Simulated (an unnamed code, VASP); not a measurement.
## PtS2: VASP beside the unnamed code

The input INCAR:

```
SYSTEM = PtS2
ALGO = Normal
DIPOL = 0.5 0.5 0.625
EDIFF = 1E-6
ENCUT = 400
GGA = PE
GGA_COMPAT = .False.
IDIPOL = 3
ISIF = 2
ISMEAR = 0
IVDW = 12
LASPH = .True.
LCHARG = .False.
LDIPOL = .True.
LREAL = .False.
LWAVE = .False.
NBANDS = 18
NELM = 120
NELMDL = -8
PREC = Accurate
SIGMA = 0.04
```

Contents of KPOINTS:

```
k-points
0
Gamma
  12 12 1
  0 0 0
```

Contents of POSCAR:

```
PtS2
1.0
    3.5414557998      0.0000000000      0.0000000000
   -1.7707278999      3.0669906890      0.0000000000
    0.0000000000      0.0000000000     23.5400000000
S Pt
2 1
Direct
    0.0000000000      0.0000000000      0.5721886519
    0.3333333333      0.6666666667      0.6774636732
    0.6666666667      0.3333333333      0.6246981257
```

Input for the unnamed code:

```yaml
crystal:
  lattice:
    - [3.5414557998, 0.0, 0.0]
    - [-1.7707278999, 3.066990689, 0.0]
    - [0.0, 0.0, 23.54]
  atoms:
    - { symbol: S, position: [0.0, 0.0, 0.5721886519] }
    - { symbol: Pt, position: [0.6666666667, 0.3333333333, 0.6246981257] }
    - { symbol: S, position: [0.3333333333, 0.6666666667, 0.6774636732] }
basis:
  ecutwfc: 420
kpoints:
  mp_grid: { grid: [12, 12, 1] }
hamiltonian:
  xc: pbe
  dispersion: d3bj
  pseudopotentials: { kind: paw, paw: { folder: soft_1 } }
scf:
  occupations: { method: gaussian, width: 0.04 }
  n_extra_bands: 7
  max_iter: 160
output:
  forces: true
  eigenvalues: true
efield:
  axis: 3
  dipole_correction: true
```

Alike in both runs: task single point; functional PBE; dispersion D3(BJ); k mesh 12 × 12 × 1; occupations gaussian, width 0.04 eV; no spin polarisation.

|  | VASP | unnamed code |
| --- | --- | --- |
| version | VASP 6.6.1 | unnamed code |
| potentials or method | VASP PAW PBE potentials, release 64 (S, Pt) | scalar-relativistic, plane waves, PAW |
| plane-wave cutoff (eV) | 400 | 420 |
| valence electrons in the cell | 22 | 30 |

VASP gave:

| Quantity | Value |
| --- | --- |
| gap on the k mesh at the Fermi level (eV) | 1.83 |
| least direct gap on the mesh (eV) | 1.97 |
| rms of the force components (eV/Å) | 0.023 |

Problem. Estimate the unnamed code's values.

Solution. gap on the k mesh at the Fermi level (eV): 1.82; least direct gap on the mesh (eV): 1.97; rms of the force components (eV/Å): 0.028.

VASP's potentials hold 22 valence electrons a cell and the unnamed code's 30, so a difference there can come from the potentials and not from the codes.

Spin-orbit coupling is off throughout.

How long it took:

|  | VASP | unnamed code |
| --- | --- | --- |
| wall time | not given | 7 s |
| run on | 1 core | 2 threads |
| processor | Intel Xeon 8259CL | Arm Neoverse V1 |
| launch command | `mpirun -np 1 vasp_std > vasp.out` | `dft run input.yaml --threads 2 --pin off --max-ram 5120MiB --backend cpu --events-out ev --progress --plain --runs-dir out` |

Each time is that of a single run on a host shared with other jobs, which can slow it. A time includes anything else that the run computed. The unnamed code was a development build.
